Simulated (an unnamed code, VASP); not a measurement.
**Ru in VASP and in the unnamed code**

```
CELL_PARAMETERS angstrom
2.70463 0.00000 0.00000
-1.35231 2.34228 0.00000
0.00000 0.00000 4.25988
ATOMIC_POSITIONS crystal
Ru 0.33333 0.66667 0.25000
Ru 0.66667 0.33333 0.75000
```

Alike in both runs: functional r2SCAN; k mesh 20 × 20 × 12; occupations fermi-dirac, width 0.05 eV; no spin polarisation.

The unnamed code relaxed the structure, and its values are those at the end. VASP's run is a single point on that final structure, the one shown.

|  | VASP | unnamed code |
| --- | --- | --- |
| version | VASP 6.6.1 | unnamed code |
| potentials or method | VASP PAW PBE potentials, release 64 (Ru_sv) | PAW with the unnamed code's default frozen-core files, scalar-relativistic |
| plane-wave cutoff (eV) | 620 | 500 |
| valence electrons in the cell | 32 | 32 |

The unnamed code gave:

```
pressure (GPa) : 0.0
```

Task: Estimate VASP's values.

Result: Pressure (GPa): 0.1.

VASP's potentials were made for PBE, not for r2SCAN.

Cost of the runs:

- unnamed code: 34 s of wall time on 1 thread of an Intel Xeon 6975P-C (Granite Rapids), started by `dft run input.yaml --threads 1 --pin off --max-ram 3072MiB --backend cpu --events-out ev --progress --plain --runs-dir out`.

Each run was timed once on a shared host, so it is rough. The unnamed code's time covers its whole relaxation, of 5 steps. The unnamed code was a development build.
